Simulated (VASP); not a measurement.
# Ni (P6_3/mmc) in VASP: a series of runs, part 2 of 2

VASP 6.6.1. The steps go on from the part before.

### Step 5. Single point, r2SCAN

This run uses another cell than the first one, of 10.45 Å³/atom, 0.893 times its volume.

The input, POSCAR:

```
Ni
1.0
    2.4458476567      0.0000000000      0.0000000000
   -1.2229238284      2.1181662045      0.0000000000
    0.0000000000      0.0000000000      4.0343469720
Ni
2
Direct
    0.3333333333      0.6666666667      0.2500000000
    0.6666666667      0.3333333333      0.7500000000
```

The input, INCAR.step1:

```
SYSTEM = Ni
PREC     = Accurate       ! precision mode
ENCUT    = 660            ! plane-wave cutoff, eV
ISMEAR   = -1             ! smearing method
SIGMA    = 0.1            ! smearing width, eV
LREAL    = .False.        ! projectors in reciprocal space
LASPH    = .True.         ! aspherical terms in the spheres
NELM     = 120            ! most SCF steps
NBANDS   = 17             ! bands
GGA      = PE             ! functional
ALGO     = Normal         ! electronic algorithm
EDIFF    = 1E-5           ! SCF threshold, eV
LWAVE    = .True.         ! write WAVECAR
LCHARG   = .False.        ! write CHGCAR
GGA_COMPAT= .False.
```

The input, INCAR.step2:

```
SYSTEM = Ni
PREC     = Accurate       ! precision mode
ENCUT    = 660            ! plane-wave cutoff, eV
EDIFF    = 1E-6           ! SCF threshold, eV
ISMEAR   = -1             ! smearing method
SIGMA    = 0.1            ! smearing width, eV
LREAL    = .False.        ! projectors in reciprocal space
LASPH    = .True.         ! aspherical terms in the spheres
NELM     = 120            ! most SCF steps
ALGO     = Normal         ! electronic algorithm
ISIF     = 2              ! what is computed and relaxed
LWAVE    = .False.        ! write WAVECAR
LCHARG   = .False.        ! write CHGCAR
METAGGA  = R2SCAN         ! meta-GGA
LMIXTAU  = .True.       
NBANDS   = 17             ! bands
ISTART   = 1            
GGA_COMPAT= .False.
```

The input, KPOINTS:

```
regular mesh
0
Gamma
  8 8 4
  0 0 0
```

Potentials or basis: VASP PAW PBE potentials, release 64 (Ni).

The run is started by

```
$ cat potpaw_PBE.64/Ni/POTCAR > POTCAR
$ cp INCAR.step1 INCAR
$ mpirun -np 1 vasp_std > vasp.out
$ cp INCAR.step2 INCAR
$ mpirun -np 1 vasp_std > vasp.out
```

OUTCAR:

```text
SYSTEM = Ni
   PREC = Accurate
   ENCUT = 660
   EDIFF = 1E-6
   ISMEAR = -1
   LREAL = .False.
   LASPH = .True.
   NELM = 120
   ISIF = 2
   METAGGA = R2SCAN
   ISTART = 1

 ion  position               nearest neighbor table
   1  0.333  0.667  0.250-   2 2.46   2 2.46   2 2.46   2 2.46   2 2.46   2 2.46
   2  0.667  0.333  0.750-   1 2.46   1 2.46   1 2.46   1 2.46   1 2.46   1 2.46

  LATTYP: Found a hexagonal cell.
 ALAT       =     2.4458476567
 C/A-ratio  =     1.6494678076

  Lattice vectors:

[... 192 lines left out ...]
      5       7.6113      2.00000
      6       7.9042      2.00000
[... 457 lines left out ...]
      4       6.4456      2.00000
      5       8.4030      1.99998
      6       8.4030      1.99998
[... 9 lines left out ...]
     16      28.8264      0.00000
     17      30.2329      0.00000

 [... further k-points ...]
[... 5 lines left out ...]
  --------------------------------------------------------------------------------------
  -------------------------------------------------------------------------------------
  Total        0.1320064      0.1320064     -0.0350791     -0.0000000      0.0000000      0.0000000
  in kB       10.1191259     10.1191259     -2.6890339     -0.0000000      0.0000000      0.0000000
  external PRESSURE =       5.8497393 kB  Pullay stress =       0.0000000 kB

 VOLUME and BASIS-vectors are now :
 -----------------------------------------------------------------------------
  energy-cutoff  :      660.00
  volume of cell :       20.90
      direct lattice vectors                 reciprocal lattice vectors
     2.445847657  0.000000000  0.000000000     0.408856209  0.236053242  0.000000000
    -1.222923828  2.118166205  0.000000000     0.000000000  0.472106484  0.000000000
     0.000000000  0.000000000  4.034346972     0.000000000  0.000000000  0.247871590

 POSITION                                       TOTAL-FORCE (eV/Angst)
 -----------------------------------------------------------------------------------
     -0.00000      1.41211      1.00859         0.000000     -0.000000      0.000000
      1.22292      0.70606      3.02576        -0.000000      0.000000      0.000000
 -----------------------------------------------------------------------------------
    total drift:                                0.000000     -0.000000     -0.000000

  FREE ENERGIE OF THE ION-ELECTRON SYSTEM (eV)
  ---------------------------------------------------
  free  energy   TOTEN  =       -23.6839733387 eV

  energy  without entropy=      -23.4951364573  energy(sigma->0) =      -23.58955490
```

OSZICAR.step1:

```text
N       E                     dE             d eps       ncg     rms          rms(c)
DAV:   1     0.990746356079E+02    0.99075E+02   -0.11242E+04  1044   0.206E+03
DAV:   2    -0.906092600456E+01   -0.10814E+03   -0.10176E+03  1020   0.280E+02
DAV:   3    -0.128742268188E+02   -0.38133E+01   -0.36812E+01  1166   0.678E+01
DAV:   4    -0.129191264562E+02   -0.44900E-01   -0.44870E-01  1269   0.655E+00
DAV:   5    -0.129202273455E+02   -0.11009E-02   -0.11009E-02  1214   0.992E-01    0.143E+01
DAV:   6    -0.114619004725E+02    0.14583E+01   -0.97577E+00  1066   0.696E+01    0.787E+00
DAV:   7    -0.108920212393E+02    0.56988E+00   -0.18874E+00  1123   0.282E+01    0.268E+00
DAV:   8    -0.108565303032E+02    0.35491E-01   -0.13950E-02  1591   0.218E+00    0.730E-01
DAV:   9    -0.108529552049E+02    0.35751E-02   -0.94115E-04  1549   0.435E-01    0.628E-02
DAV:  10    -0.108529732643E+02   -0.18059E-04   -0.63256E-05  1086   0.869E-02    0.330E-02
DAV:  11    -0.108529755186E+02   -0.22543E-05   -0.24106E-06   612   0.206E-02
   1 F= -.10852976E+02 E0= -.10756589E+02  d E =-.192773E+00
```

Run time: 46 s. Hardware: 1 thread of Intel Xeon Platinum 8375C at 2.90GHz (Ice Lake), shared host; peak memory 0.15 GiB.

What came out:

- Free energy: -23.6840 eV
- Pressure: 0.6 GPa
- Band gap on the k mesh: zero (band 10 reaches 9.67 eV, above the bottom of band 11 at 9.07 eV)

Levels at points of the mesh, in eV from the Fermi level:
| k point | band 6 | band 7 | band 8 | band 9 | band 10 | band 11 | band 12 | band 13 | band 14 | band 15 |
| --- | --- | --- | --- | --- | --- | --- | --- | --- | --- | --- |
| (0.00, 0.00, 0.00) | -1.66 | -1.66 | -1.21 | -1.21 | -0.35 | -0.20 | -0.20 | 6.50 | 24.09 | 26.71 |
| (0.50, 0.00, 0.00) | -2.01 | -1.62 | -0.03 | -0.01 | 0.10 | 1.70 | 3.73 | 10.20 | 10.92 | 13.33 |
| (0.00, 0.00, 0.50) | -2.00 | -2.00 | -2.00 | -0.50 | -0.50 | -0.50 | -0.50 | 15.42 | 15.42 | 24.89 |
| (0.50, 0.00, 0.50) | -1.13 | -0.52 | -0.52 | 0.05 | 0.05 | 1.80 | 1.80 | 7.77 | 7.77 | 19.90 |

Caveat: the k points lie up to 0.39 Å⁻¹ apart; the PAW data sets were made with another functional, which shifts forces and pressure a little; the run has no spin polarisation. Spin polarisation is off, so any magnetic state and its effect on volume and gap are missing.

### Step 6. Single point, r2SCAN, collinear spin, ferromagnetic start (volume scaled by 1.04)

The input, POSCAR:

```
Ni
1.0
    2.4812055483      0.0000000000      0.0000000000
   -1.2406027742      2.1487870369      0.0000000000
    0.0000000000      0.0000000000      4.1192642349
Ni
2
Direct
    0.3333333333      0.6666666667      0.2500000000
    0.6666666667      0.3333333333      0.7500000000
```

The input, INCAR.step1:

```
PREC = Accurate
ENCUT = 520
ISMEAR = -1
SIGMA = 0.05
LREAL = F
LASPH = T
NELM = 150
ISPIN = 2
MAGMOM = 0.767 0.767
LMAXMIX = 4
NBANDS = 21
GGA = PE
ALGO = Normal
EDIFF = 1E-4
LWAVE = T
LCHARG = F
```

The input, INCAR.step2:

```
PREC = Accurate
ENCUT = 520
EDIFF = 1E-6
ISMEAR = -1
SIGMA = 0.05
LREAL = F
LASPH = T
NELM = 150
ALGO = Normal
ISIF = 2
LWAVE = F
LCHARG = F
ISPIN = 2
MAGMOM = 0.767 0.767
LORBIT = 11
LMAXMIX = 4
METAGGA = R2SCAN
LMIXTAU = T
NBANDS = 21
ISTART = 1
```

The input, KPOINTS:

```
regular mesh
0
Gamma
  17 17 9
```

Potentials or basis: VASP PAW PBE potentials, release 64 (Ni).

The run is started by

```
$ cat potpaw_PBE.64/Ni/POTCAR > POTCAR
$ cp INCAR.step1 INCAR
$ mpirun -np 1 vasp_std > vasp.out
$ cp INCAR.step2 INCAR
$ mpirun -np 1 vasp_std > vasp.out
```

It took 16 min on 1 thread of Oxide Virtual Turin-like, shared host; peak memory 0.19 GiB.

Results (log left out):

```yaml
Free_energy: -23.7928 eV
Pressure: -7.7 GPa
Net_moment: 1.37 μB per cell
Site_moments: Ni +0.71 μB
Valence_electrons_inside_the_program's_atomic_spheres: Ni 9.33
```

Stress tensor (GPa, compression positive):
```
-8.25  0.00  0.00
 0.00 -8.25  0.00
 0.00  0.00 -6.71
```

Levels at points of the mesh, in eV from the Fermi level:
Spin up:
| k point | band 8 | band 9 | band 10 | band 11 | band 12 | band 13 | band 14 | band 15 |
| --- | --- | --- | --- | --- | --- | --- | --- | --- |
| (0.00, 0.00, 0.00) | -1.86 | -1.86 | -0.97 | -0.97 | -0.53 | 5.36 | 23.52 | 25.53 |
Spin down:
```csv
k point,band 5,band 6,band 7,band 8,band 9,band 10,band 11,band 12,band 13,band 14
"(0.00, 0.00, 0.00)",-1.49,-1.34,-1.34,-1.12,-1.12,-0.72,-0.18,-0.18,6.11,23.36
```

Caveat: the cell differs from its parent crystal (volume scaled by 1.04); the PAW data sets were made with another functional, which shifts forces and pressure a little.

### Step 7. The runs side by side

| spin | cell | k mesh | cutoff (eV) | smearing | gap on the mesh (eV) | pressure (GPa) | moment (μB) |
| --- | --- | --- | --- | --- | --- | --- | --- |
| off | a = 2.540, b = 2.540, c = 4.190 Å, angles 90.0, 90.0, 120.0°, 2 atoms | 17 × 17 × 9 | 520 | fermi-dirac 0.1 eV | none | -18.8 | - |
| collinear, ferromagnetic start | a = 2.439, b = 2.439, c = 4.089 Å, angles 90.0, 90.0, 120.0°, 2 atoms | 8 × 8 × 4 | 520 | fermi-dirac 0.1 eV | none | 0.8 | 1.42 |
| collinear, ferromagnetic start | a = 2.533, b = 2.533, c = 4.247 Å, angles 90.0, 90.0, 120.0°, 2 atoms | 17 × 17 × 9 | 520 | fermi-dirac 0.05 eV | none | -18.1 | 1.43 |
| off | a = 2.446, b = 2.446, c = 4.034 Å, angles 90.0, 90.0, 120.0°, 2 atoms | 8 × 8 × 4 | 660 | fermi-dirac 0.1 eV | none | 0.6 | - |
| collinear, ferromagnetic start | a = 2.481, b = 2.481, c = 4.119 Å, angles 90.0, 90.0, 120.0°, 2 atoms | 17 × 17 × 9 | 520 | fermi-dirac 0.05 eV | none | -7.7 | 1.37 |

Alike in all rows: task single point; level r2SCAN; potentials or basis VASP PAW PBE potentials, release 64 (Ni).

Caveats: some runs use coarse meshes; the PAW data sets were made with another functional, which shifts forces and pressure a little.

Total energies depend on the potentials used, so only differences within one code and one set of settings carry meaning.
